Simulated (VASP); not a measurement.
# MoSeS in VASP: single point with LDA

Aim: the single point of MoSeS with LDA.

Everything below comes from runs of VASP 6.6.1. Logs are shortened: lines on timing, memory, paths and dates and some standing lists are left out, and cuts for length are marked.

**1. The cell of the first run**

The cell holds a slab with vacuum, 3 atoms: a = 3.227 Å, b = 3.227 Å, c = 24.320 Å, α = 90.00°, β = 90.00°, γ = 120.00°.

**2. Single point, LDA**

INCAR

```
ALGO     = Normal         # electronic algorithm
DIPOL    = 0.5 0.5 0.622
EDIFF    = 1E-6           # SCF threshold, eV
ENCUT    = 400            # plane-wave cutoff, eV
GGA      = CA             # functional
GGA_COMPAT= False        
IDIPOL   = 3            
ISIF     = 2              # what is computed and relaxed
ISMEAR   = 0              # smearing method
LASPH    = True           # aspherical terms in the spheres
LCHARG   = False          # write CHGCAR
LDIPOL   = True         
LREAL    = False          # projectors in reciprocal space
LWAVE    = False          # write WAVECAR
NBANDS   = 20             # bands
NELM     = 120            # most SCF steps
NELMDL   = -8           
PREC     = Accurate       # precision mode
SIGMA    = 0.04           # smearing width, eV
```

KPOINTS

```
k-points
0
Gamma
  12 12 1
```

POSCAR

```
MoSeS
1.0
    3.2274946661      0.0000000000      0.0000000000
   -1.6137473331      2.7950923714      0.0000000000
    0.0000000000      0.0000000000     24.3200000000
S Mo Se
1 1 1
Direct
    0.3333333333      0.6666666667      0.5582773664
    0.6666666667      0.3333333333      0.6201128366
    0.3333333333      0.6666666667      0.6889159471
```

Potentials or basis: VASP PAW LDA potentials, release 64 (S, Mo_sv, Se).

The run is started by

```console
cat potpaw_LDA.64/S/POTCAR potpaw_LDA.64/Mo_sv/POTCAR potpaw_LDA.64/Se/POTCAR > POTCAR
mpirun -np 1 vasp_std > vasp.out
```

OUTCAR:

```text
EDIFF = 1E-6
   ENCUT = 400
   GGA = CA
   ISIF = 2
   ISMEAR = 0
   LASPH = True
   LREAL = False
   NELM = 120
   NELMDL = -8
   PREC = Accurate

 ion  position               nearest neighbor table
   1  0.333  0.667  0.558-   2 2.39   2 2.39   2 2.39
   2  0.667  0.333  0.620-   1 2.39   1 2.39   1 2.39   3 2.50   3 2.50   3 2.50
   3  0.333  0.667  0.689-   2 2.50   2 2.50   2 2.50

  LATTYP: Found a hexagonal cell.
 ALAT       =     3.2274946661
 C/A-ratio  =     7.5352564500

  Lattice vectors:

 A1 = (   3.2274946661,   0.0000000000,   0.0000000000)
 A2 = (  -1.6137473331,   2.7950923714,   0.0000000000)
 A3 = (   0.0000000000,   0.0000000000,  24.3200000000)

Analysis of symmetry for initial positions (statically):
=====================================================================
 Subroutine PRICEL returns:
 Original cell was already a primitive cell.

 Routine SETGRP: Setting up the symmetry group for a
 hexagonal supercell.

 Subroutine GETGRP returns: Found  6 space group operations
 (whereof  6 operations were pure point group operations)
 out of a pool of 24 trial point group operations.

The static configuration has the point symmetry C_3v.

Analysis of symmetry for dynamics (positions and initial velocities):
=====================================================================
 Subroutine PRICEL returns:
 Original cell was already a primitive cell.

 Routine SETGRP: Setting up the symmetry group for a
 hexagonal supercell.

 Subroutine GETGRP returns: Found  6 space group operations
 (whereof  6 operations were pure point group operations)
 out of a pool of 24 trial point group operations.

The dynamic configuration has the point symmetry C_3v.

 Subroutine INISYM returns: Found  6 space group operations
 (whereof  6 operations are pure point group operations),
 and found     1 'primitive' translations

----------------------------------------------------------------------------------------

                                     Primitive cell

  volume of cell :     219.3943

  direct lattice vectors                    reciprocal lattice vectors
     3.227494666  0.000000000  0.000000000     0.309837847  0.178884965  0.000000000
    -1.613747333  2.795092371  0.000000000     0.000000000  0.357769929  0.000000000
     0.000000000  0.000000000 24.320000000     0.000000000  0.000000000  0.041118421

  length of vectors
     3.227494666  3.227494666 24.320000000     0.357769929  0.357769929  0.041118421

  position of ions in fractional coordinates (direct lattice)
     0.333333333  0.666666667  0.558277366
     0.666666667  0.333333333  0.620112837
     0.333333333  0.666666667  0.688915947

  ion indices of the primitive-cell ions
   primitive index   ion index
                 1           1
                 2           2
                 3           3

----------------------------------------------------------------------------------------

 KPOINTS: k-points

Automatic generation of k-mesh.
 Grid dimensions read from file:
 generate k-points for:   12   12    1

 Generating k-lattice:

  Cartesian coordinates                     Fractional coordinates (reciprocal lattice)
     0.025819821  0.014907080  0.000000000     0.083333333  0.000000000  0.000000000
     0.000000000  0.029814161  0.000000000     0.000000000  0.083333333  0.000000000
     0.000000000  0.000000000  0.041118421     0.000000000  0.000000000  1.000000000

  Length of vectors
     0.029814161  0.029814161  0.041118421

  Shift w.r.t. Gamma in fractional coordinates (k-lattice)
     0.000000000  0.000000000  0.000000000

 Subroutine IBZKPT returns following result:
 ===========================================

 Found     19 irreducible k-points:

 Following reciprocal coordinates:
            Coordinates               Weight
  0.000000  0.000000  0.000000      1.000000
  0.083333 -0.000000  0.000000      6.000000
  0.166667  0.000000  0.000000      6.000000
  0.250000  0.000000  0.000000      6.000000
  0.333333  0.000000  0.000000      6.000000
  0.416667  0.000000  0.000000      6.000000
[... 11 lines left out ...]
  0.333333  0.250000  0.000000     12.000000
  0.333333  0.333333  0.000000      2.000000
   k-points           NKPTS =     19   k-points in BZ     NKDIM =     19   number of bands    NBANDS=     20
   number of dos      NEDOS =    301   number of ions     NIONS =      3
   total plane-waves  NPLWV =  92160
   dimension x,y,z NGX =    24 NGY =   24 NGZ =  160
   dimension x,y,z NGXF=    48 NGYF=   48 NGZF=  320
   ions per type =               1   1   1
   NGX,Y,Z   is equivalent  to a cutoff of  12.36, 12.36, 10.94 a.u.
   NGXF,Y,Z  is equivalent  to a cutoff of  24.72, 24.72, 21.87 a.u.
 SYSTEM =  unknown system
   PREC   = accura    normal or accurate (medium, high low for compatibility)
   ISTART =      0    job   : 0-new  1-cont  2-samecut
   ICHARG =      2    charge: 1-file 2-atom 10-const
   ISPIN  =      1    spin polarized calculation?
   LNONCOLLINEAR =      F non collinear calculations
   LSORBIT =      F    spin-orbit coupling
   LASPH  =      T    aspherical Exc in radial PAW
   ENCUT  =  400.0 eV  29.40 Ry    5.42 a.u.   5.26  5.26 39.66*2*pi/ulx,y,z
   NELM   =    120;   NELMIN=  2; NELMDL= -8     # of ELM steps
   EDIFF  = 0.1E-05   stopping-criterion for ELM
   LREAL  =      F    real-space projection
   EDIFFG = 0.1E-04   stopping-criterion for IOM
   NSW    =      0    number of steps for IOM
   IBRION =     -1    ionic relax: 0-MD 1-quasi-New 2-CG
   NFREE  =      0    steps in history (QN), initial steepest desc. (CG)
   ISIF   =      2    stress and relaxation
   ISYM   =      2    0-nonsym 1-usesym 2-fastsym
   POTIM  = 0.5000    time-step for ionic-motion
   TEBEG  =    0.0;   TEEND  =   0.0 temperature during run
   PSTRESS=    0.0 pullay stress
   NELECT =      26.0000    total number of electrons
   NUPDOWN=      -1.0000    fix difference up-down
   EMIN   =  10.00;   EMAX   =-10.00  energy-range for DOS
   EFERMI =   0.00;   METHOD = LEGACY
   ISMEAR =     0;   SIGMA  =   0.04  broadening in eV -4-tet -1-fermi 0-gaus
   EFERMI_NEDOS =   21; number of points for ismear=-14 and -15
   IALGO  =     38    algorithm
   IMIX   =      4    mixing-type and parameters
     AMIX     =   0.40;   BMIX     =  1.00
     AMIX_MAG =   1.60;   BMIX_MAG =  1.00
  volume/ion in A,a.u.               =      73.13       493.52
  Fermi-wavevector in a.u.,A,eV,Ry     =   0.804126  1.519578  8.797784  0.646619
  Thomas-Fermi vector in A             =   1.912124
   LORBIT       =      0    0 simple, 1 ext, 2 COOP (PROOUT), +10 PAW based schemes
   GGA     = CA    functional components
   LHFCALC =     F    Hartree Fock is set to
   AEXX    =    0.0000 exact exchange contribution
   IVDW    =     0    specifies the selected vdW correction
   LEPSILON=     F    determine dielectric tensor
   LRPA    =     F    only Hartree local field effects (RPA)
 non-spin polarized calculation
 Gauss-broadening in eV      SIGMA  =   0.04
  energy-cutoff  :      400.00
  volume of cell :      219.39
 maximum number of plane-waves:      4009
 NGX is ok and might be reduce to    24
   NGX = 11   NGY = 11   NGZ = 79

 dipolmoment           0.000000      0.000000      0.000012 electrons x Angstroem

 number of electron      25.9999995 magnetization

 dipolmoment           0.000000      0.000000     -0.034163 electrons x Angstroem

 Free energy of the ion-electron system (eV)
  ---------------------------------------------------
  ext. energy  EPLUGINS =         0.00000000
  ---------------------------------------------------
  free energy    TOTEN  =       -23.39597558 eV

  energy without entropy =      -23.39597558  energy(sigma->0) =      -23.39597558

 E-fermi :  -2.4026     XC(G=0):  -3.2864

 val. band max:       -2.6998588124   @ k =   0.0000   0.0000   0.0000
 cond. band min:      -1.1808102307   @ k =   0.3333   0.3333   0.0000
 fundamental gap:      1.5190485817
 Fermi energy:        -2.4026293022

 k-point     1 :       0.0000    0.0000    0.0000
  band No.  band energies     occupation
      1     -63.1610      2.00000
      2     -37.5308      2.00000
      3     -37.3142      2.00000
      4     -37.3142      2.00000
      5     -17.0518      2.00000
      6     -15.6142      2.00000
[... 12 lines left out ...]
     19       3.0247      0.00000
     20       3.1756      0.00000

 k-point     2 :       0.0833   -0.0000    0.0000
  band No.  band energies     occupation
      1     -63.1589      2.00000
      2     -37.5261      2.00000
      3     -37.3375      2.00000
      4     -37.3195      2.00000
      5     -16.9508      2.00000
      6     -15.5667      2.00000
[... 12 lines left out ...]
     19       3.2194      0.00000
     20       3.3339      0.00000

 k-point     3 :       0.1667    0.0000    0.0000
  band No.  band energies     occupation
      1     -63.1529      2.00000
      2     -37.5135      2.00000
      3     -37.4002      2.00000
      4     -37.3340      2.00000
      5     -16.6626      2.00000
      6     -15.4316      2.00000
[... 12 lines left out ...]
     19       3.6170      0.00000
     20       3.7513      0.00000

 k-point     4 :       0.2500    0.0000    0.0000
  band No.  band energies     occupation
      1     -63.1447      2.00000
      2     -37.4960      2.00000
      3     -37.4844      2.00000
      4     -37.3534      2.00000
      5     -16.2330      2.00000
      6     -15.2328      2.00000
[... 314 lines left out ...]
 k-point    18 :       0.3333    0.2500    0.0000
  band No.  band energies     occupation
      1     -63.1252      2.00000
      2     -37.5929      2.00000
      3     -37.4887      2.00000
      4     -37.4544      2.00000
      5     -14.9942      2.00000
      6     -14.6272      2.00000
[... 12 lines left out ...]
     19       5.1784      0.00000
     20       6.2669      0.00000

 k-point    19 :       0.3333    0.3333    0.0000
  band No.  band energies     occupation
      1     -63.1241      2.00000
      2     -37.5688      2.00000
      3     -37.5270      2.00000
      4     -37.4522      2.00000
      5     -14.9171      2.00000
      6     -14.5802      2.00000
[... 12 lines left out ...]
     19       4.4592      0.00000
     20       6.6127      0.00000

------------------------ aborting loop because EDIFF is reached ----------------------------------------

 vacuum level on the upper side and lower side of the slab       (xc-potential included)        -0.342         0.326

  FORCE on cell =-STRESS in cart. coord.  units (eV):
  Direction    XX          YY          ZZ          XY          YZ          ZX
  --------------------------------------------------------------------------------------
  -------------------------------------------------------------------------------------
  Total       -1.2432855     -1.2432855      0.0285532      0.0000000      0.0000000     -0.0000000
  in kB       -9.0793797     -9.0793797      0.2085167      0.0000000      0.0000000     -0.0000000
  external PRESSURE =      -5.9834142 kB  Pullay stress =       0.0000000 kB

 VOLUME and BASIS-vectors are now :
 -----------------------------------------------------------------------------
  energy-cutoff  :      400.00
  volume of cell :      219.39
      direct lattice vectors                 reciprocal lattice vectors
     3.227494666  0.000000000  0.000000000     0.309837847  0.178884965  0.000000000
    -1.613747333  2.795092371  0.000000000     0.000000000  0.357769929  0.000000000
     0.000000000  0.000000000 24.320000000     0.000000000  0.000000000  0.041118421

 POSITION                                       TOTAL-FORCE (eV/Angst)
 -----------------------------------------------------------------------------------
     -0.00000      1.86339     13.57731        -0.000000     -0.000000     -0.001403
      1.61375      0.93170     15.08114         0.000000     -0.000000     -0.070493
     -0.00000      1.86339     16.75444        -0.000000      0.000000      0.071897
 -----------------------------------------------------------------------------------
    total drift:                               -0.000000      0.000000      0.000094

  FREE ENERGIE OF THE ION-ELECTRON SYSTEM (eV)
  ---------------------------------------------------
  free  energy   TOTEN  =       -23.3959755795 eV

  energy  without entropy=      -23.3959755795  energy(sigma->0) =      -23.39597558

 vacuum level on the upper side and lower side of the slab         2.826         3.512
```

Wall time 2.5 min (1 thread of AMD EPYC 7R13, shared host); peak memory 0.22 GiB.

Results:

* Free energy: -23.3960 eV
* Largest force: 0.072 eV/Å
* Band gap on the k mesh: 1.52 eV (least direct gap 1.60 eV)

Forces in eV/Å, atoms in the order of the input:
```
S    0.000  0.000 -0.001
Mo   0.000  0.000 -0.070
Se   0.000  0.000  0.072
```
